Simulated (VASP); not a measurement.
Input of a VASP 6.6.1 run:

INCAR

```
  ALGO = Normal
  EDIFF = 1E-6
  EDIFFG = -0.01
  ENCUT = 600
  GGA = PS
  IBRION = 2
  ISIF = 3
  ISMEAR = -1
  IVDW = 13
  LASPH = True
  LCHARG = False
  LREAL = False
  LWAVE = False
  NELM = 100
  NSW = 60
  PREC = Accurate
  SIGMA = 0.05
```

Contents of KPOINTS:

```
k-points
0
Gamma
  7 7 2
```

File POSCAR:

```
Ge2Sb2Te5
1.0
    4.2940644248      0.0000000000      0.0000000000
   -2.1470322124      3.7187688774      0.0000000000
    0.0000000000      0.0000000000     17.1013460000
Te Sb Ge
5 2 2
Direct
    0.6666666667      0.3333333333      0.4198920000
    0.3333333333      0.6666666667      0.5801080000
    0.3333333333      0.6666666667      0.2015420000
    0.6666666667      0.3333333333      0.7984580000
    0.0000000000      0.0000000000      0.0000000000
    0.0000000000      0.0000000000      0.3200680000
    0.0000000000      0.0000000000      0.6799320000
    0.6666666667      0.3333333333      0.1028950000
    0.3333333333      0.6666666667      0.8971050000
```

Potentials or basis: VASP PAW PBE potentials, release 64 (Te, Sb, Ge_d).

The run is started by

```sh
$ cat potpaw_PBE.64/Te/POTCAR potpaw_PBE.64/Sb/POTCAR potpaw_PBE.64/Ge_d/POTCAR > POTCAR
$ mpirun -np 1 vasp_std > vasp.out
```

(1) Estimate the space group after relaxing (to 0.1 Å).

(2) Estimate the relaxed cell.

(3) Predict the band gap on the k mesh.

(4) Predict the relaxed volume.

Answers

(1) P-3m1 (No. 164).

(2) a = 4.189 Å, b = 4.189 Å, c = 16.639 Å, α = 90.00°, β = 90.00°, γ = 120.00°.

(3) zero (filled and empty bands touch).

(4) 28.10 Å³/atom.

Caveat: the PAW data sets were made with another functional, which shifts forces and pressure a little; spin-orbit coupling is left out, which moves the levels of the heavy elements.

Time and hardware: the PBEsol+D4 cell relaxation behind this (9 atoms in its input) took 33 min of wall time on one MPI rank of Intel Xeon 6975P-C (Granite Rapids). The host was shared, so the time is rough.
